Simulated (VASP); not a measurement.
# Ti3AlB3 (P6/mmm) in VASP: single point with PBE

Aim: the single point of Ti3AlB3 with PBE.

Program: VASP 6.6.1. These are calculated values, not measurements. Logs are shortened: lines on timing, memory, paths and dates and some standing lists are left out, and cuts for length are marked.

## (1) The cell of the first run

The structure is hexagonal, space group P6/mmm (No. 191). Conventional cell: a = 5.248 Å, b = 5.248 Å, c = 6.955 Å, α = 90.00°, β = 90.00°, γ = 120.00°. Ti (site symmetry mmm) has 4 Ti at 2.62 Å and 2 Al at 2.62 Å and 4 B at 3.25 Å within 3.5 Å. Within 2.5 Å of Al (site symmetry 6/mmm) lie 2 B at 1.91 Å. B (site symmetry 6/mmm) has 2 B at 1.56 Å within 2.1 Å. B (site symmetry 6mm) has 1 B at 1.56 Å and 1 Al at 1.91 Å within 2.1 Å.

The cell was generated, and may not be a known phase.

## (2) Single point, PBE

The input, INCAR:

```
PREC = Accurate ; ENCUT = 500
EDIFF = 1E-6 ; ISMEAR = 0
SIGMA = 0.2 ; LREAL = False
LASPH = True ; NELM = 120
ALGO = Normal ; ISIF = 2
LWAVE = False ; LCHARG = False
GGA = PE ; NBANDS = 33
GGA_COMPAT = False
```

The input, KPOINTS:

```
Automatic mesh
0
Gamma
  4 4 3
```

The input, POSCAR:

```
Ti3AlB3
1.0
    5.2477843622      0.0000000036      0.0000000000
   -2.6238921842      4.5447145694      0.0000000000
    0.0000000000      0.0000000000      6.9552739266
Ti Al B
3 1 3
Direct
    0.5000000000      0.0000000000      0.0000000000
    0.0000000000      0.5000000000      0.0000000000
    0.5000000000      0.5000000000      0.0000000000
    0.0000000000      0.0000000000      0.0000000000
    0.0000000000      0.0000000000      0.5000000000
    0.0000000000      0.0000000000      0.2752617484
    0.0000000000      0.0000000000      0.7247382516
```

Potentials or basis: VASP PAW PBE potentials, release 64 (Ti_sv, Al, B).

Command:

```
$ cat potpaw_PBE.64/Ti_sv/POTCAR potpaw_PBE.64/Al/POTCAR potpaw_PBE.64/B/POTCAR > POTCAR
$ mpirun -np 1 vasp_std > vasp.out
```

OUTCAR:

```text
PREC = Accurate
   ENCUT = 500
   EDIFF = 1E-6
   ISMEAR = 0
   LREAL = False
   LASPH = True
   NELM = 120
   ISIF = 2
   GGA = PE

 ion  position               nearest neighbor table
   1  0.500  0.000  0.000-   3 2.62   3 2.62   2 2.62   2 2.62   4 2.62   4 2.62
   2  0.000  0.500  0.000-   4 2.62   4 2.62   1 2.62   1 2.62   3 2.62   3 2.62
   3  0.500  0.500  0.000-   1 2.62   1 2.62   4 2.62   4 2.62   2 2.62   2 2.62
   4  0.000  0.000  0.000-   6 1.91   7 1.91   2 2.62   2 2.62   3 2.62   3 2.62   1 2.62   1 2.62

   5  0.000  0.000  0.500-   6 1.56   7 1.56
   6  0.000  0.000  0.275-   5 1.56   4 1.91
   7  0.000  0.000  0.725-   5 1.56   4 1.91

  LATTYP: Found a hexagonal cell.
 ALAT       =     5.2477843622
 C/A-ratio  =     1.3253734236

  Lattice vectors:

 A1 = (   5.2477843622,   0.0000000036,   0.0000000000)
 A2 = (  -2.6238921842,   4.5447145694,   0.0000000000)
 A3 = (   0.0000000000,   0.0000000000,   6.9552739266)

Analysis of symmetry for initial positions (statically):
=====================================================================
 Subroutine PRICEL returns:
 Original cell was already a primitive cell.

 Routine SETGRP: Setting up the symmetry group for a
 hexagonal supercell.

 Subroutine GETGRP returns: Found 24 space group operations
 (whereof 24 operations were pure point group operations)
 out of a pool of 24 trial point group operations.

The static configuration has the point symmetry D_6h.

Analysis of symmetry for dynamics (positions and initial velocities):
=====================================================================
 Subroutine PRICEL returns:
 Original cell was already a primitive cell.

 Routine SETGRP: Setting up the symmetry group for a
 hexagonal supercell.

 Subroutine GETGRP returns: Found 24 space group operations
 (whereof 24 operations were pure point group operations)
 out of a pool of 24 trial point group operations.

The dynamic configuration has the point symmetry D_6h.

 Subroutine INISYM returns: Found 24 space group operations
 (whereof 24 operations are pure point group operations),
 and found     1 'primitive' translations

[... 87 lines left out ...]
   EDIFF  = 0.1E-05   stopping-criterion for ELM
   LREAL  =      F    real-space projection
   EDIFFG = 0.1E-04   stopping-criterion for IOM
   NSW    =      0    number of steps for IOM
   IBRION =     -1    ionic relax: 0-MD 1-quasi-New 2-CG
   NFREE  =      0    steps in history (QN), initial steepest desc. (CG)
   ISIF   =      2    stress and relaxation
   ISYM   =      2    0-nonsym 1-usesym 2-fastsym
   POTIM  = 0.5000    time-step for ionic-motion
   TEBEG  =    0.0;   TEEND  =   0.0 temperature during run
   PSTRESS=    0.0 pullay stress
   NELECT =      48.0000    total number of electrons
   NUPDOWN=      -1.0000    fix difference up-down
   EMIN   =  10.00;   EMAX   =-10.00  energy-range for DOS
   EFERMI =   0.00;   METHOD = LEGACY
   ISMEAR =     0;   SIGMA  =   0.20  broadening in eV -4-tet -1-fermi 0-gaus
   EFERMI_NEDOS =   21; number of points for ismear=-14 and -15
   IALGO  =     38    algorithm
   IMIX   =      4    mixing-type and parameters
     AMIX     =   0.40;   BMIX     =  1.00
     AMIX_MAG =   1.60;   BMIX_MAG =  1.00
  volume/ion in A,a.u.               =      23.70       159.92
  Fermi-wavevector in a.u.,A,eV,Ry     =   1.082820  2.046233 15.952822  1.172499
  Thomas-Fermi vector in A             =   2.218871
   LORBIT       =      0    0 simple, 1 ext, 2 COOP (PROOUT), +10 PAW based schemes
   GGA     = PE    functional components
   LHFCALC =     F    Hartree Fock is set to
   AEXX    =    0.0000 exact exchange contribution
   IVDW    =     0    specifies the selected vdW correction
   LEPSILON=     F    determine dielectric tensor
   LRPA    =     F    only Hartree local field effects (RPA)
 non-spin polarized calculation
 Gauss-broadening in eV      SIGMA  =   0.20
  energy-cutoff  :      500.00
  volume of cell :      165.88
 maximum number of plane-waves:      4244
 NGX is ok and might be reduce to    40

 number of electron      48.0000022 magnetization

 Free energy of the ion-electron system (eV)
  ---------------------------------------------------
  ext. energy  EPLUGINS =         0.00000000
  ---------------------------------------------------
  free energy    TOTEN  =       -38.15130434 eV

  energy without entropy =      -38.04444150  energy(sigma->0) =      -38.09787292

 E-fermi :   1.9653     XC(G=0):  -7.9370

 val. band max:        1.9360143208   @ k =   0.2500   0.0000   0.3333
 cond. band min:       2.0351563920   @ k =   0.2500   0.2500   0.0000
 fundamental gap:      0.0991420713
 Fermi energy:         1.9653158814

 k-point     1 :       0.0000    0.0000    0.0000
  band No.  band energies     occupation
      1     -54.7676      2.00000
      2     -54.5752      2.00000
      3     -54.5752      2.00000
      4     -31.4779      2.00000
      5     -31.2264      2.00000
      6     -31.2264      2.00000
[... 277 lines left out ...]
     32       3.7937      0.00000
     33       4.2322      0.00000

------------------------ aborting loop because EDIFF is reached ----------------------------------------

  FORCE on cell =-STRESS in cart. coord.  units (eV):
  Direction    XX          YY          ZZ          XY          YZ          ZX
  --------------------------------------------------------------------------------------
  -------------------------------------------------------------------------------------
  Total       -0.0628037     -0.0628037     -0.0395888     -0.0000000     -0.0000000      0.0000000
  in kB       -0.6065949     -0.6065949     -0.3823723     -0.0000000     -0.0000000      0.0000000
  external PRESSURE =      -0.5318540 kB  Pullay stress =       0.0000000 kB

 VOLUME and BASIS-vectors are now :
 -----------------------------------------------------------------------------
  energy-cutoff  :      500.00
  volume of cell :      165.88
      direct lattice vectors                 reciprocal lattice vectors
     5.247784362  0.000000004  0.000000000     0.190556610  0.110017910  0.000000000
    -2.623892184  4.544714569  0.000000000    -0.000000000  0.220035821  0.000000000
     0.000000000  0.000000000  6.955273927     0.000000000  0.000000000  0.143775790

 POSITION                                       TOTAL-FORCE (eV/Angst)
 -----------------------------------------------------------------------------------
      2.62389      0.00000      0.00000        -0.000000      0.000000      0.000000
     -1.31195      2.27236      0.00000        -0.000000      0.000000      0.000000
      1.31195      2.27236      0.00000        -0.000000      0.000000      0.000000
      0.00000      0.00000      0.00000        -0.000000      0.000000      0.000000
      0.00000      0.00000      3.47764        -0.000000      0.000000      0.000000
      0.00000      0.00000      1.91452         0.000000      0.000000      0.005309
      0.00000      0.00000      5.04075         0.000000     -0.000000     -0.005309
 -----------------------------------------------------------------------------------
    total drift:                               -0.000000      0.000000     -0.000000

  FREE ENERGIE OF THE ION-ELECTRON SYSTEM (eV)
  ---------------------------------------------------
  free  energy   TOTEN  =       -38.1513043411 eV

  energy  without entropy=      -38.0444414956  energy(sigma->0) =      -38.09787292
```

OSZICAR:

```text
N       E                     dE             d eps       ncg     rms          rms(c)
DAV:   1     0.499704728200E+03    0.49970E+03   -0.22968E+04   552   0.139E+03
DAV:   2     0.228045491728E+02   -0.47690E+03   -0.46278E+03   553   0.427E+02
DAV:   3    -0.367816589093E+02   -0.59586E+02   -0.56607E+02   895   0.132E+02
DAV:   4    -0.459460700730E+02   -0.91644E+01   -0.88388E+01   848   0.405E+01
DAV:   5    -0.466285041668E+02   -0.68243E+00   -0.68035E+00   800   0.106E+01    0.176E+01
DAV:   6    -0.456857166314E+02    0.94279E+00   -0.94671E+01   785   0.464E+01    0.168E+01
DAV:   7    -0.382485114811E+02    0.74372E+01   -0.25431E+01   754   0.300E+01    0.555E+00
DAV:   8    -0.381606861178E+02    0.87825E-01   -0.20459E+00   684   0.834E+00    0.175E+00
DAV:   9    -0.381463018564E+02    0.14384E-01   -0.19867E-01   767   0.215E+00    0.728E-01
DAV:  10    -0.381478302517E+02   -0.15284E-02   -0.36970E-02   767   0.122E+00    0.249E-01
DAV:  11    -0.381496470112E+02   -0.18168E-02   -0.43853E-03   744   0.421E-01    0.141E-01
DAV:  12    -0.381508229130E+02   -0.11759E-02   -0.97684E-04   687   0.132E-01    0.499E-02
DAV:  13    -0.381512496700E+02   -0.42676E-03   -0.57153E-04   728   0.895E-02    0.252E-02
DAV:  14    -0.381512789140E+02   -0.29244E-04   -0.45193E-05   768   0.286E-02    0.152E-02
DAV:  15    -0.381513037320E+02   -0.24818E-04   -0.48917E-05   583   0.278E-02    0.586E-03
DAV:  16    -0.381513043411E+02   -0.60916E-06   -0.30105E-06   582   0.891E-03
   1 F= -.38151304E+02 E0= -.38097873E+02  d E =-.106863E+00
```

stdout:

```text
POSCAR found type information on POSCAR TiAlB
 POSCAR found :  3 types and       7 ions
 scaLAPACK will be used
 LDA part: xc-table for (Slater+PW92), standard interpolation
 POSCAR, INCAR and KPOINTS ok, starting setup
 FFT: planning ... GRIDC
 FFT: planning ... GRID_SOFT
 FFT: planning ... GRID
 WAVECAR not read
 entering main loop
```

Run time: 40 s. Hardware: 1 thread of Intel Xeon 8481C, shared host; peak memory 0.29 GiB.

Results:

```yaml
Free_energy: -38.1513 eV
Pressure: -0.1 GPa
Largest_force: 0.005 eV/Å
Band_gap_on_the_k_mesh: zero (bands 24 and 25 overlap by 0.50 eV)
```

Forces in eV/Å, atoms in the order of the input:
```
Ti   0.000  0.000  0.000
Ti   0.000  0.000  0.000
Ti   0.000  0.000  0.000
Al   0.000  0.000  0.000
B    0.000  0.000  0.000
B    0.000  0.000  0.005
B    0.000  0.000 -0.005
```

The gap in the log of VASP goes by the Fermi energy; the results here count the filled bands.